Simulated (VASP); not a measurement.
# Mo17PS36 (a cell with a defect) in VASP: further runs, part 2 of 3

VASP 6.6.1.

### Step 3. Electric field gradients, PBE

INCAR reads:

```
SYSTEM = Mo17PS36
ALGO = Normal
EDIFF = 1E-8
ENCUT = 520
GGA = PE
ISIF = 2
ISMEAR = 1
LASPH = .TRUE.
LCHARG = .FALSE.
LEFG = .TRUE.
LREAL = Auto
LUSENCCL = .FALSE.
LWAVE = .FALSE.
NBANDS = 262
NELECT = 458.0
NELM = 80
PREC = Accurate
SIGMA = 0.01
```

KPOINTS reads:

```
k-points
0
G
  3 3 2
  0 0 0
```

POSCAR reads:

```
Mo17PS36
1.0
    9.5070000000      0.0000000000      0.0000000000
   -4.7535000000      8.2333035138      0.0000000000
    0.0000000000      0.0000000000     12.3240000000
P Mo S
1 17 36
Direct
    0.1111111111      0.2222222222      0.2500000000
    0.1111111111      0.5555555556      0.2500000000
    0.1111111111      0.8888888889      0.2500000000
    0.4444444444      0.2222222222      0.2500000000
    0.4444444444      0.5555555556      0.2500000000
    0.4444444444      0.8888888889      0.2500000000
    0.7777777778      0.2222222222      0.2500000000
    0.7777777778      0.5555555556      0.2500000000
    0.7777777778      0.8888888889      0.2500000000
    0.2222222222      0.1111111111      0.7500000000
    0.2222222222      0.4444444444      0.7500000000
    0.2222222222      0.7777777778      0.7500000000
    0.5555555556      0.1111111111      0.7500000000
    0.5555555556      0.4444444444      0.7500000000
    0.5555555556      0.7777777778      0.7500000000
    0.8888888889      0.1111111111      0.7500000000
    0.8888888889      0.4444444444      0.7500000000
    0.8888888889      0.7777777778      0.7500000000
    0.1111111111      0.2222222222      0.6230000000
    0.1111111111      0.5555555556      0.6230000000
    0.1111111111      0.8888888889      0.6230000000
    0.4444444444      0.2222222222      0.6230000000
    0.4444444444      0.5555555556      0.6230000000
    0.4444444444      0.8888888889      0.6230000000
    0.7777777778      0.2222222222      0.6230000000
    0.7777777778      0.5555555556      0.6230000000
    0.7777777778      0.8888888889      0.6230000000
    0.2222222222      0.1111111111      0.1230000000
    0.2222222222      0.4444444444      0.1230000000
    0.2222222222      0.7777777778      0.1230000000
    0.5555555556      0.1111111111      0.1230000000
    0.5555555556      0.4444444444      0.1230000000
    0.5555555556      0.7777777778      0.1230000000
    0.8888888889      0.1111111111      0.1230000000
    0.8888888889      0.4444444444      0.1230000000
    0.8888888889      0.7777777778      0.1230000000
    0.1111111111      0.2222222222      0.8770000000
    0.1111111111      0.5555555556      0.8770000000
    0.1111111111      0.8888888889      0.8770000000
    0.4444444444      0.2222222222      0.8770000000
    0.4444444444      0.5555555556      0.8770000000
    0.4444444444      0.8888888889      0.8770000000
    0.7777777778      0.2222222222      0.8770000000
    0.7777777778      0.5555555556      0.8770000000
    0.7777777778      0.8888888889      0.8770000000
    0.2222222222      0.1111111111      0.3770000000
    0.2222222222      0.4444444444      0.3770000000
    0.2222222222      0.7777777778      0.3770000000
    0.5555555556      0.1111111111      0.3770000000
    0.5555555556      0.4444444444      0.3770000000
    0.5555555556      0.7777777778      0.3770000000
    0.8888888889      0.1111111111      0.3770000000
    0.8888888889      0.4444444444      0.3770000000
    0.8888888889      0.7777777778      0.3770000000
```

Potentials or basis: VASP PAW PBE potentials, release 64 (P, Mo_sv, S).

Launch:

```console
> cat potpaw_PBE.64/P/POTCAR potpaw_PBE.64/Mo_sv/POTCAR potpaw_PBE.64/S/POTCAR > POTCAR
> mpirun -np 1 vasp_std > vasp.out
```

OUTCAR:

```text
SYSTEM = Mo17PS36
   EDIFF = 1E-8
   ENCUT = 520
   GGA = PE
   ISIF = 2
   ISMEAR = 1
   LASPH = .TRUE.
   LREAL = Auto
   NELECT = 458.0
   NELM = 80
   PREC = Accurate

 ion  position               nearest neighbor table
   1  0.111  0.222  0.250-  28 2.41  34 2.41  46 2.41  52 2.41  47 2.41  29 2.41   4 3.17   7 3.17
                             3 3.17   9 3.17   5 3.17   2 3.17
   2  0.111  0.556  0.250-  35 2.41  53 2.41  48 2.41  30 2.41  29 2.41  47 2.41   5 3.17   8 3.17
                             6 3.17   3 3.17   7 3.17   1 3.17
   3  0.111  0.889  0.250-  30 2.41  36 2.41  48 2.41  54 2.41  28 2.41  46 2.41   6 3.17   9 3.17
                             2 3.17   4 3.17   8 3.17   1 3.17
   4  0.444  0.222  0.250-  28 2.41  46 2.41  32 2.41  50 2.41  49 2.41  31 2.41   1 3.17   3 3.17
                             6 3.17   7 3.17   5 3.17   8 3.17
   5  0.444  0.556  0.250-  29 2.41  47 2.41  33 2.41  51 2.41  50 2.41  32 2.41   2 3.17   6 3.17
                             1 3.17   9 3.17   8 3.17   4 3.17
   6  0.444  0.889  0.250-  30 2.41  48 2.41  31 2.41  49 2.41  33 2.41  51 2.41   3 3.17   2 3.17
                             5 3.17   4 3.17   7 3.17   9 3.17
   7  0.778  0.222  0.250-  31 2.41  49 2.41  34 2.41  52 2.41  35 2.41  53 2.41   1 3.17   9 3.17
                             6 3.17   2 3.17   4 3.17   8 3.17
   8  0.778  0.556  0.250-  32 2.41  50 2.41  36 2.41  54 2.41  53 2.41  35 2.41   2 3.17   9 3.17
                             3 3.17   5 3.17   7 3.17   4 3.17
   9  0.778  0.889  0.250-  33 2.41  51 2.41  36 2.41  54 2.41  52 2.41  34 2.41   3 3.17   8 3.17
[... 53 lines left out ...]
  53  0.889  0.444  0.377-   2 2.41   7 2.41   8 2.41
  54  0.889  0.778  0.377-   3 2.41   9 2.41   8 2.41

  LATTYP: Found a hexagonal cell.
 ALAT       =     9.5070000000
 C/A-ratio  =     1.2963079836

  Lattice vectors:

 A1 = (   9.5070000000,   0.0000000000,   0.0000000000)
 A2 = (  -4.7535000000,   8.2333035138,   0.0000000000)
 A3 = (   0.0000000000,   0.0000000000,  12.3240000000)

Analysis of symmetry for initial positions (statically):
=====================================================================
 Subroutine PRICEL returns:
 Original cell was already a primitive cell.

 Routine SETGRP: Setting up the symmetry group for a
 hexagonal supercell.

 Subroutine GETGRP returns: Found 12 space group operations
 (whereof  2 operations were pure point group operations)
 out of a pool of 24 trial point group operations.

The static configuration has the point symmetry C_1h.
 The point group associated with its full space group is D_3h.

Analysis of symmetry for dynamics (positions and initial velocities):
=====================================================================
 Subroutine PRICEL returns:
 Original cell was already a primitive cell.

 Routine SETGRP: Setting up the symmetry group for a
 hexagonal supercell.

 Subroutine GETGRP returns: Found 12 space group operations
 (whereof  2 operations were pure point group operations)
 out of a pool of 24 trial point group operations.

The dynamic configuration has the point symmetry C_1h.
 The point group associated with its full space group is D_3h.

 Subroutine INISYM returns: Found 12 space group operations
 (whereof  2 operations are pure point group operations),
 and found     1 'primitive' translations

----------------------------------------------------------------------------------------

                                     Primitive cell
[... 220 lines left out ...]
  ---------------------------------------------------
  free energy    TOTEN  =      -388.46535008 eV

  energy without entropy =     -388.46518887  energy(sigma->0) =     -388.46529635

 E-fermi :   6.9701     XC(G=0): -10.7689

 val. band max:        6.9697201693   @ k =   0.3333   0.3333   0.5000
 cond. band min:       7.0197280988   @ k =   0.3333   0.0000   0.5000
 fundamental gap:      0.0500079295
 Fermi energy:         6.9700839723

 k-point     1 :       0.0000    0.0000    0.0000
  band No.  band energies     occupation
      1     -54.2155      2.00000
      2     -54.1912      2.00000
      3     -54.1795      2.00000
      4     -54.1795      2.00000
      5     -54.1794      2.00000
      6     -54.1794      2.00000
[... 1453 lines left out ...]
    240       8.9520      0.00000
    241       8.9635      0.00000
 [bands above 241 left out]

------------------------ aborting loop because EDIFF is reached ----------------------------------------

  FORCE on cell =-STRESS in cart. coord.  units (eV):
  Direction    XX          YY          ZZ          XY          YZ          ZX
  --------------------------------------------------------------------------------------
  -------------------------------------------------------------------------------------
  Total        5.1989049      5.1989049    -10.5387103      0.0000000      0.0000000      0.0000000
  in kB        8.6348171      8.6348171    -17.5036548      0.0000000      0.0000000      0.0000000
  external PRESSURE =      -0.0780069 kB  Pullay stress =       0.0000000 kB

 VOLUME and BASIS-vectors are now :
 -----------------------------------------------------------------------------
  energy-cutoff  :      520.00
  volume of cell :      964.65
      direct lattice vectors                 reciprocal lattice vectors
     9.507000000  0.000000000  0.000000000     0.105185653  0.060728965 -0.000000000
    -4.753500000  8.233303514  0.000000000     0.000000000  0.121457930  0.000000000
     0.000000000  0.000000000 12.324000000     0.000000000 -0.000000000  0.081142486

 POSITION                                       TOTAL-FORCE (eV/Angst)
 -----------------------------------------------------------------------------------
      0.00000      1.82962      3.08100        -0.000000     -0.000000      0.000000
     -1.58450      4.57406      3.08100        -0.153637      0.834737      0.000000
     -3.16900      7.31849      3.08100         0.646086     -0.550422      0.000000
      3.16900      1.82962      3.08100         0.799722     -0.284316      0.000000
      1.58450      4.57406      3.08100         0.153637      0.834737      0.000000
     -0.00000      7.31849      3.08100        -0.000000     -0.000000      0.000000
[... 46 lines left out ...]
      6.33800      3.65925      4.64615         0.090515     -0.052259     -0.122444
      4.75350      6.40368      4.64615        -0.000000      0.104517     -0.122444
 -----------------------------------------------------------------------------------
    total drift:                               -0.000000     -0.000009      0.000000

  FREE ENERGIE OF THE ION-ELECTRON SYSTEM (eV)
  ---------------------------------------------------
  free  energy   TOTEN  =      -388.4653500839 eV

  energy  without entropy=     -388.4651888701  energy(sigma->0) =     -388.46529635

 Electric field gradients (V/A^2)
---------------------------------------------------------------------
 ion       V_xx      V_yy      V_zz      V_xy      V_xz      V_yz
---------------------------------------------------------------------
   1       6.143     6.145   -12.288     0.001    -0.000     0.000
   2      35.020    56.067   -91.086     4.889    -0.000     0.000
   3      55.041    36.046   -91.086    -6.670    -0.000    -0.000
   4      46.570    44.516   -91.086   -11.560     0.000     0.000
   5      35.020    56.066   -91.086    -4.891     0.000    -0.000
   6      43.330    43.329   -86.659    -0.001     0.000     0.000
[... 46 lines left out ...]
  53      27.254    27.654   -54.909     0.347     1.164    -0.672
  54      27.854    27.055   -54.909     0.000    -0.000     1.345
---------------------------------------------------------------------

 Electric field gradients after diagonalization (V/A^2)
 (convention: |V_zz| > |V_xx| > |V_yy|)
----------------------------------------------------------------------
 ion       V_xx      V_yy      V_zz     asymmetry (V_yy - V_xx)/ V_zz
----------------------------------------------------------------------
   1       6.145     6.143   -12.288       0.000
   2      57.147    33.939   -91.086       0.255
   3      57.149    33.938   -91.086       0.255
   4      57.149    33.938   -91.086       0.255
   5      57.148    33.939   -91.086       0.255
   6      43.331    43.329   -86.659       0.000
[... 46 lines left out ...]
  53      27.854    27.076   -54.931       0.014
  54      27.854    27.077   -54.931       0.014
----------------------------------------------------------------------

           NMR quadrupolar parameters

 Cq : quadrupolar parameter    Cq=e*Q*V_zz/h
 eta: asymmetry parameters     (V_yy - V_xx)/ V_zz
 Q  : nuclear electric quadrupole moment in mb (millibarn)
----------------------------------------------------------------------
 ion       Cq(MHz)       eta       Q (mb)
----------------------------------------------------------------------
   1      -0.030       0.000       1.000
   2      -0.220       0.255       1.000
   3      -0.220       0.255       1.000
   4      -0.220       0.255       1.000
   5      -0.220       0.255       1.000
   6      -0.210       0.000       1.000
[... 46 lines left out ...]
  53      -0.133       0.014       1.000
  54      -0.133       0.014       1.000
----------------------------------------------------------------------
```

It took 2.8 min on 1 × NVIDIA H100 80GB with 1 thread of Intel Xeon 8481C, shared host; peak memory 2.2 GiB.

What came out:

- Free energy: -388.4654 eV
- Largest force: 0.849 eV/Å
- Largest electric field gradient by atom: P -12.3; Mo -91.1, -86.7, -88.4, -76.8, -75.7, -74.6 (each value once); S -51.2, -48.5, -48.4, -48.2, -47.4, -46.4, -54.9 (each value once) V/Å²

Forces in eV/Å, atoms in the order of the input:
```
P    0.000  0.000  0.000
Mo  -0.154  0.835  0.000
Mo   0.646 -0.550  0.000
Mo   0.800 -0.284  0.000
Mo   0.154  0.835  0.000
Mo   0.000  0.000  0.000
Mo  -0.800 -0.284  0.000
Mo   0.000  0.000  0.000
Mo  -0.646 -0.550  0.000
Mo  -0.004  0.002  0.000
Mo   0.000 -0.005  0.000
Mo   0.007  0.004  0.000
Mo   0.000 -0.008  0.000
Mo  -0.009 -0.005  0.000
Mo  -0.007  0.004  0.000
Mo   0.004  0.002  0.000
Mo   0.009 -0.005  0.000
Mo   0.000  0.010  0.000
S    0.000  0.000  0.143
S    0.012 -0.004  0.097
S    0.003  0.013  0.097
S   -0.010 -0.009  0.097
S   -0.012 -0.004  0.097
S    0.000  0.000  0.115
S    0.010 -0.009  0.097
S    0.000  0.000  0.120
S   -0.003  0.013  0.097
S   -0.074  0.043  0.752
S    0.000 -0.086  0.752
S    0.027  0.015  0.094
S    0.000 -0.031  0.094
S   -0.091 -0.052  0.122
S   -0.027  0.015  0.094
S    0.074  0.043  0.752
S    0.091 -0.052  0.122
S    0.000  0.105  0.122
S    0.000  0.000 -0.143
S    0.012 -0.004 -0.097
S    0.003  0.013 -0.097
S   -0.010 -0.009 -0.097
S   -0.012 -0.004 -0.097
S    0.000  0.000 -0.115
S    0.010 -0.009 -0.097
S    0.000  0.000 -0.120
S   -0.003  0.013 -0.097
S   -0.074  0.043 -0.752
S    0.000 -0.086 -0.752
S    0.027  0.015 -0.094
S    0.000 -0.031 -0.094
S   -0.091 -0.052 -0.122
S   -0.027  0.015 -0.094
S    0.074  0.043 -0.752
S    0.091 -0.052 -0.122
S    0.000  0.105 -0.122
```

Electric field gradients, principal values (V/Å²):
```
 atom   least  middle  greatest (by size)
  1 P   6.143   6.145             -12.288
 2 Mo  33.939  57.147             -91.086
 3 Mo  33.938  57.149             -91.086
 4 Mo  33.938  57.149             -91.086
 5 Mo  33.939  57.148             -91.086
 6 Mo  43.329  43.331             -86.659
 7 Mo  33.939  57.147             -91.086
 8 Mo  44.208  44.210             -88.418
 9 Mo  33.939  57.148             -91.086
10 Mo  38.199  38.585             -76.784
11 Mo  38.200  38.583             -76.784
12 Mo  37.604  38.142             -75.745
13 Mo  37.604  38.142             -75.745
14 Mo  37.126  37.456             -74.582
15 Mo  37.602  38.143             -75.745
16 Mo  38.200  38.583             -76.784
17 Mo  37.125  37.457             -74.582
18 Mo  37.126  37.456             -74.582
 19 S  25.593  25.594             -51.187
 20 S  24.067  24.426             -48.493
 21 S  24.067  24.425             -48.493
 22 S  24.067  24.425             -48.493
 23 S  24.068  24.425             -48.493
 24 S  24.215  24.216             -48.431
 25 S  24.067  24.426             -48.493
 26 S  24.108  24.109             -48.216
 27 S  24.068  24.425             -48.493
 28 S   1.526  45.878             -47.405
 29 S   1.526  45.879             -47.404
 30 S  19.712  26.675             -46.387
 31 S  19.712  26.675             -46.387
 32 S  27.077  27.854             -54.931
 33 S  19.711  26.676             -46.387
 34 S   1.526  45.879             -47.404
 35 S  27.076  27.854             -54.931
 36 S  27.077  27.854             -54.931
 37 S  25.593  25.594             -51.187
 38 S  24.067  24.426             -48.493
 39 S  24.067  24.425             -48.493
 40 S  24.067  24.425             -48.493
 41 S  24.068  24.425             -48.493
 42 S  24.215  24.216             -48.431
 43 S  24.067  24.426             -48.493
 44 S  24.108  24.109             -48.216
 45 S  24.068  24.425             -48.493
 46 S   1.526  45.878             -47.405
 47 S   1.526  45.879             -47.404
 48 S  19.712  26.675             -46.387
 49 S  19.712  26.675             -46.387
 50 S  27.077  27.854             -54.931
 51 S  19.711  26.676             -46.387
 52 S   1.526  45.879             -47.404
 53 S  27.076  27.854             -54.931
 54 S  27.077  27.854             -54.931
```

Caveat: the cell carries a net charge on a neutralising background, which shifts energy and pressure; the cell is charged against a uniform background, so pressure and absolute levels hang on convention; without QUAD_EFG the Cq values of the log hold for a quadrupole moment of 1 mb, not for the nuclei.

(Continued in part 3 of 3.)
